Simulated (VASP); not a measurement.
# NaAu7 (Fm-3m) in VASP: a series of runs

Runs on NaAu7. Level: PBE. Tasks: single point, relaxation of cell and atoms.

Program: VASP 6.6.1. These are calculated values, not measurements. Logs are shortened: lines on timing, memory, paths and dates and some standing lists are left out, and cuts for length are marked.

## Step 1: The cell of the first run

It takes space group Fm-3m (No. 225, cubic). The conventional cell has a = 8.323 Å, b = 8.323 Å, c = 8.323 Å, α = 90.00°, β = 90.00°, γ = 90.00°. Within 3.9 Å of Na (site symmetry m-3m) lie 12 Au at 2.94 Å. Au (site symmetry m-3m) has 12 Au at 2.94 Å within 3.9 Å. Within 3.9 Å of Au (site symmetry mmm) lie 2 Na at 2.94 Å and 10 Au at 2.94 Å.

The cell was generated, and may not be a known phase.

## Step 2: Single point, PBE

Input file INCAR:

```
PREC = Accurate
ENCUT = 520
EDIFF = 1E-7
ISMEAR = 0
SIGMA = 0.1
LREAL = F
LASPH = T
NELM = 60
ALGO = Normal
ISIF = 2
LWAVE = F
LCHARG = F
GGA = PE
NBANDS = 52
```

Input file KPOINTS:

```
Automatic mesh
0
Gamma
  4 4 4
```

Input file POSCAR:

```
NaAu7
1.0
    0.0000000000      4.1617247800      4.1617247800
    4.1617247800      0.0000000000      4.1617247800
    4.1617247800      4.1617247800      0.0000000000
Na Au
1 7
Direct
    0.0000000000      0.0000000000      0.0000000000
    0.5000000000      0.5000000000      0.5000000000
    0.0000000000      0.5000000000      0.0000000000
    0.5000000000      0.0000000000      0.0000000000
    0.0000000000      0.5000000000      0.5000000000
    0.5000000000      0.0000000000      0.5000000000
    0.0000000000      0.0000000000      0.5000000000
    0.5000000000      0.5000000000      0.0000000000
```

Potentials or basis: VASP PAW PBE potentials, release 64 (Na_pv, Au).

Launch:

```console
cat potpaw_PBE.64/Na_pv/POTCAR potpaw_PBE.64/Au/POTCAR > POTCAR
mpirun -np 1 vasp_std > vasp.out
```

OUTCAR:

```text
PREC = Accurate
   ENCUT = 520
   EDIFF = 1E-7
   ISMEAR = 0
   LREAL = F
   LASPH = T
   NELM = 60
   ISIF = 2
   GGA = PE

 ion  position               nearest neighbor table
   1  0.000  0.000  0.000-   3 2.94   4 2.94   7 2.94   5 2.94   6 2.94   7 2.94   3 2.94   5 2.94
                             8 2.94   4 2.94   6 2.94   8 2.94
   2  0.500  0.500  0.500-   5 2.94   6 2.94   8 2.94   3 2.94   4 2.94   8 2.94   4 2.94   6 2.94
                             7 2.94   3 2.94   5 2.94   7 2.94
   3  0.000  0.500  0.000-   1 2.94   5 2.94   8 2.94   2 2.94   5 2.94   7 2.94   1 2.94   4 2.94
                             7 2.94   2 2.94   4 2.94   8 2.94
   4  0.500  0.000  0.000-   1 2.94   6 2.94   8 2.94   2 2.94   6 2.94   7 2.94   2 2.94   3 2.94
                             8 2.94   1 2.94   3 2.94   7 2.94
   5  0.000  0.500  0.500-   2 2.94   3 2.94   7 2.94   1 2.94   3 2.94   8 2.94   1 2.94   6 2.94
                             7 2.94   2 2.94   6 2.94   8 2.94
   6  0.500  0.000  0.500-   2 2.94   4 2.94   7 2.94   1 2.94   4 2.94   8 2.94   2 2.94   5 2.94
                             8 2.94   1 2.94   5 2.94   7 2.94
   7  0.000  0.000  0.500-   1 2.94   5 2.94   6 2.94   1 2.94   3 2.94   4 2.94   2 2.94   3 2.94
                             5 2.94   2 2.94   4 2.94   6 2.94
   8  0.500  0.500  0.000-   2 2.94   3 2.94   4 2.94   2 2.94   5 2.94   6 2.94   1 2.94   4 2.94
                             6 2.94   1 2.94   3 2.94   5 2.94

  LATTYP: Found a face centered cubic cell.
 ALAT       =     8.3234495600

  Lattice vectors:

 A1 = (   0.0000000000,   4.1617247800,   4.1617247800)
 A2 = (   4.1617247800,   0.0000000000,   4.1617247800)
 A3 = (   4.1617247800,   4.1617247800,   0.0000000000)

Analysis of symmetry for initial positions (statically):
=====================================================================
 Subroutine PRICEL returns:
 Original cell was already a primitive cell.

 Routine SETGRP: Setting up the symmetry group for a
 face centered cubic supercell.

 Subroutine GETGRP returns: Found 48 space group operations
 (whereof 48 operations were pure point group operations)
 out of a pool of 48 trial point group operations.

The static configuration has the point symmetry O_h .

Analysis of symmetry for dynamics (positions and initial velocities):
=====================================================================
 Subroutine PRICEL returns:
 Original cell was already a primitive cell.

 Routine SETGRP: Setting up the symmetry group for a
 face centered cubic supercell.

 Subroutine GETGRP returns: Found 48 space group operations
 (whereof 48 operations were pure point group operations)
 out of a pool of 48 trial point group operations.

The dynamic configuration has the point symmetry O_h .

 Subroutine INISYM returns: Found 48 space group operations
 (whereof 48 operations are pure point group operations),
 and found     1 'primitive' translations

----------------------------------------------------------------------------------------

                                     Primitive cell

  volume of cell :     144.1618

  direct lattice vectors                    reciprocal lattice vectors
     0.000000000  4.161724780  4.161724780    -0.120142495  0.120142495  0.120142495
     4.161724780  0.000000000  4.161724780     0.120142495 -0.120142495  0.120142495
     4.161724780  4.161724780  0.000000000     0.120142495  0.120142495 -0.120142495

  length of vectors
     5.885567627  5.885567627  5.885567627     0.208092906  0.208092906  0.208092906

  position of ions in fractional coordinates (direct lattice)
     0.000000000  0.000000000  0.000000000
     0.500000000  0.500000000  0.500000000
     0.000000000  0.500000000  0.000000000
     0.500000000  0.000000000  0.000000000
     0.000000000  0.500000000  0.500000000
     0.500000000  0.000000000  0.500000000
     0.000000000  0.000000000  0.500000000
     0.500000000  0.500000000  0.000000000

  ion indices of the primitive-cell ions
   primitive index   ion index
                 1           1
                 2           2
                 3           3
                 4           4
                 5           5
                 6           6
                 7           7
                 8           8

----------------------------------------------------------------------------------------

 KPOINTS: Automatic mesh

Automatic generation of k-mesh.
 Grid dimensions read from file:
 generate k-points for:    4    4    4

 Generating k-lattice:

  Cartesian coordinates                     Fractional coordinates (reciprocal lattice)
    -0.030035624  0.030035624  0.030035624     0.250000000  0.000000000  0.000000000
     0.030035624 -0.030035624  0.030035624     0.000000000  0.250000000  0.000000000
     0.030035624  0.030035624 -0.030035624     0.000000000  0.000000000  0.250000000

  Length of vectors
     0.052023227  0.052023227  0.052023227

  Shift w.r.t. Gamma in fractional coordinates (k-lattice)
     0.000000000  0.000000000  0.000000000

 Subroutine IBZKPT returns following result:
 ===========================================

 Found      8 irreducible k-points:

 Following reciprocal coordinates:
            Coordinates               Weight
  0.000000  0.000000  0.000000      1.000000
  0.250000  0.000000  0.000000      8.000000
  0.500000  0.000000  0.000000      4.000000
  0.250000  0.250000  0.000000      6.000000
  0.500000  0.250000  0.000000     24.000000
 -0.250000  0.250000  0.000000     12.000000
  0.500000  0.500000  0.000000      3.000000
 -0.250000  0.500000  0.250000      6.000000
   k-points           NKPTS =      8   k-points in BZ     NKDIM =      8   number of bands    NBANDS=     52
   number of dos      NEDOS =    301   number of ions     NIONS =      8
   total plane-waves  NPLWV = 110592
   dimension x,y,z NGX =    48 NGY =   48 NGZ =   48
   dimension x,y,z NGXF=    96 NGYF=   96 NGZF=   96
   ions per type =               1   7
   NGX,Y,Z   is equivalent  to a cutoff of  13.56, 13.56, 13.56 a.u.
   NGXF,Y,Z  is equivalent  to a cutoff of  27.12, 27.12, 27.12 a.u.
 SYSTEM =  unknown system
   PREC   = accura    normal or accurate (medium, high low for compatibility)
   ISTART =      0    job   : 0-new  1-cont  2-samecut
   ICHARG =      2    charge: 1-file 2-atom 10-const
   ISPIN  =      1    spin polarized calculation?
   LNONCOLLINEAR =      F non collinear calculations
   LSORBIT =      F    spin-orbit coupling
   LASPH  =      T    aspherical Exc in radial PAW
   ENCUT  =  520.0 eV  38.22 Ry    6.18 a.u.  10.94 10.94 10.94*2*pi/ulx,y,z
   NELM   =     60;   NELMIN=  2; NELMDL= -5     # of ELM steps
   EDIFF  = 0.1E-06   stopping-criterion for ELM
   LREAL  =      F    real-space projection
   EDIFFG = 0.1E-05   stopping-criterion for IOM
   NSW    =      0    number of steps for IOM
   IBRION =     -1    ionic relax: 0-MD 1-quasi-New 2-CG
   NFREE  =      0    steps in history (QN), initial steepest desc. (CG)
   ISIF   =      2    stress and relaxation
   ISYM   =      2    0-nonsym 1-usesym 2-fastsym
   POTIM  = 0.5000    time-step for ionic-motion
   TEBEG  =    0.0;   TEEND  =   0.0 temperature during run
   PSTRESS=    0.0 pullay stress
   NELECT =      84.0000    total number of electrons
   NUPDOWN=      -1.0000    fix difference up-down
   EMIN   =  10.00;   EMAX   =-10.00  energy-range for DOS
   EFERMI =   0.00;   METHOD = LEGACY
   ISMEAR =     0;   SIGMA  =   0.10  broadening in eV -4-tet -1-fermi 0-gaus
   EFERMI_NEDOS =   21; number of points for ismear=-14 and -15
   IALGO  =     38    algorithm
   IMIX   =      4    mixing-type and parameters
     AMIX     =   0.40;   BMIX     =  1.00
     AMIX_MAG =   1.60;   BMIX_MAG =  1.00
  volume/ion in A,a.u.               =      18.02       121.61
  Fermi-wavevector in a.u.,A,eV,Ry     =   1.367365  2.583946 25.438650  1.869688
  Thomas-Fermi vector in A             =   2.493424
   LORBIT       =      0    0 simple, 1 ext, 2 COOP (PROOUT), +10 PAW based schemes
   GGA     = PE    functional components
   LHFCALC =     F    Hartree Fock is set to
   AEXX    =    0.0000 exact exchange contribution
   IVDW    =     0    specifies the selected vdW correction
   LEPSILON=     F    determine dielectric tensor
   LRPA    =     F    only Hartree local field effects (RPA)
 non-spin polarized calculation
 Gauss-broadening in eV      SIGMA  =   0.10
  energy-cutoff  :      520.00
  volume of cell :      144.16
 maximum number of plane-waves:      3895
 NGX is ok and might be reduce to    48

 number of electron      84.0000014 magnetization

 Free energy of the ion-electron system (eV)
  ---------------------------------------------------
  ext. energy  EPLUGINS =         0.00000000
  ---------------------------------------------------
  free energy    TOTEN  =       -24.39673993 eV

  energy without entropy =      -24.38218253  energy(sigma->0) =      -24.38946123

 E-fermi :   7.7757     XC(G=0): -11.9210

 val. band max:        7.6446096337   @ k =   0.5000   0.2500   0.0000
 cond. band min:       7.8411615102   @ k =   0.5000   0.5000   0.0000
 fundamental gap:      0.1965518764
 Fermi energy:         7.7757360634

 k-point     1 :       0.0000    0.0000    0.0000
  band No.  band energies     occupation
      1     -15.6975      2.00000
      2     -15.6975      2.00000
      3     -15.6975      2.00000
      4      -1.1457      2.00000
      5       1.1106      2.00000
      6       1.1106      2.00000
[... 44 lines left out ...]
     51      12.6197      0.00000
     52      12.6197      0.00000

 k-point     2 :       0.2500    0.0000    0.0000
  band No.  band energies     occupation
      1     -15.7000      2.00000
      2     -15.6982      2.00000
      3     -15.6982      2.00000
      4      -0.6597      2.00000
      5       1.1290      2.00000
      6       1.4230      2.00000
[... 44 lines left out ...]
     51      14.0659      0.00000
     52      14.0659      0.00000

 k-point     3 :       0.5000    0.0000    0.0000
  band No.  band energies     occupation
      1     -15.7024      2.00000
      2     -15.6989      2.00000
      3     -15.6989      2.00000
      4       0.2586      2.00000
      5       0.8211      2.00000
      6       1.7448      2.00000
[... 44 lines left out ...]
     51      13.4910      0.00000
     52      15.0012      0.00000

 k-point     4 :       0.2500    0.2500    0.0000
  band No.  band energies     occupation
      1     -15.7000      2.00000
      2     -15.6988      2.00000
      3     -15.6988      2.00000
      4      -0.4909      2.00000
      5       1.4474      2.00000
      6       1.4611      2.00000
[... 44 lines left out ...]
     51      12.4353      0.00000
     52      15.2805      0.00000

 k-point     5 :       0.5000    0.2500    0.0000
  band No.  band energies     occupation
      1     -15.7018      2.00000
      2     -15.7001      2.00000
      3     -15.6995      2.00000
      4       0.4577      2.00000
      5       1.2915      2.00000
      6       1.7616      2.00000
[... 44 lines left out ...]
     51      14.9497      0.00000
     52      15.6625      0.00000

 k-point     6 :      -0.2500    0.2500    0.0000
  band No.  band energies     occupation
      1     -15.7012      2.00000
      2     -15.7000      2.00000
      3     -15.6989      2.00000
      4       0.0797      2.00000
      5       1.3218      2.00000
      6       1.5115      2.00000
[... 44 lines left out ...]
     51      15.2161      0.00000
     52      15.6599      0.00000

 k-point     7 :       0.5000    0.5000    0.0000
  band No.  band energies     occupation
      1     -15.7025      2.00000
      2     -15.7001      2.00000
      3     -15.7001      2.00000
      4       0.9078      2.00000
      5       1.2568      2.00000
      6       2.1504      2.00000
[... 44 lines left out ...]
     51      15.5296      0.00000
     52      15.8353      0.00000

 k-point     8 :      -0.2500    0.5000    0.2500
  band No.  band energies     occupation
      1     -15.7013      2.00000
      2     -15.7013      2.00000
      3     -15.7001      2.00000
      4       1.3732      2.00000
      5       1.3984      2.00000
      6       1.3984      2.00000
[... 44 lines left out ...]
     51      15.0595      0.00000
     52      15.2840      0.00000

------------------------ aborting loop because EDIFF is reached ----------------------------------------

  FORCE on cell =-STRESS in cart. coord.  units (eV):
  Direction    XX          YY          ZZ          XY          YZ          ZX
  --------------------------------------------------------------------------------------
  -------------------------------------------------------------------------------------
  Total        1.1680261      1.1680261      1.1680261     -0.0000000     -0.0000000      0.0000000
  in kB       12.9811469     12.9811469     12.9811469     -0.0000000     -0.0000000      0.0000000
  external PRESSURE =      12.9811469 kB  Pullay stress =       0.0000000 kB

 VOLUME and BASIS-vectors are now :
 -----------------------------------------------------------------------------
  energy-cutoff  :      520.00
  volume of cell :      144.16
      direct lattice vectors                 reciprocal lattice vectors
     0.000000000  4.161724780  4.161724780    -0.120142495  0.120142495  0.120142495
     4.161724780  0.000000000  4.161724780     0.120142495 -0.120142495  0.120142495
     4.161724780  4.161724780  0.000000000     0.120142495  0.120142495 -0.120142495

 POSITION                                       TOTAL-FORCE (eV/Angst)
 -----------------------------------------------------------------------------------
      0.00000      0.00000      0.00000        -0.000000      0.000000      0.000000
      4.16172      4.16172      4.16172         0.000000      0.000000      0.000000
      2.08086      0.00000      2.08086        -0.000000      0.000000     -0.000000
      0.00000      2.08086      2.08086         0.000000      0.000000     -0.000000
      4.16172      2.08086      2.08086         0.000000      0.000000      0.000000
      2.08086      4.16172      2.08086        -0.000000     -0.000000     -0.000000
      2.08086      2.08086      0.00000        -0.000000     -0.000000      0.000000
      2.08086      2.08086      4.16172        -0.000000      0.000000      0.000000
 -----------------------------------------------------------------------------------
    total drift:                                0.000000      0.000000      0.000000

  FREE ENERGIE OF THE ION-ELECTRON SYSTEM (eV)
  ---------------------------------------------------
  free  energy   TOTEN  =       -24.3967399314 eV

  energy  without entropy=      -24.3821825320  energy(sigma->0) =      -24.38946123
```

Wall time 45 s (1 thread of AMD EPYC 9R45 (Zen 5), shared host); peak memory 0.29 GiB.

Results:

```
Free energy            : -24.3967 eV
Pressure               : 1.3 GPa
Band gap on the k mesh : zero (bands 42 and 43 overlap by 0.92 eV)
```

Caveat: spin-orbit coupling is left out, which moves the levels of the heavy elements.

(Continued in part 2 of 2.)

The gap in the log of VASP goes by the Fermi energy; the results here count the filled bands.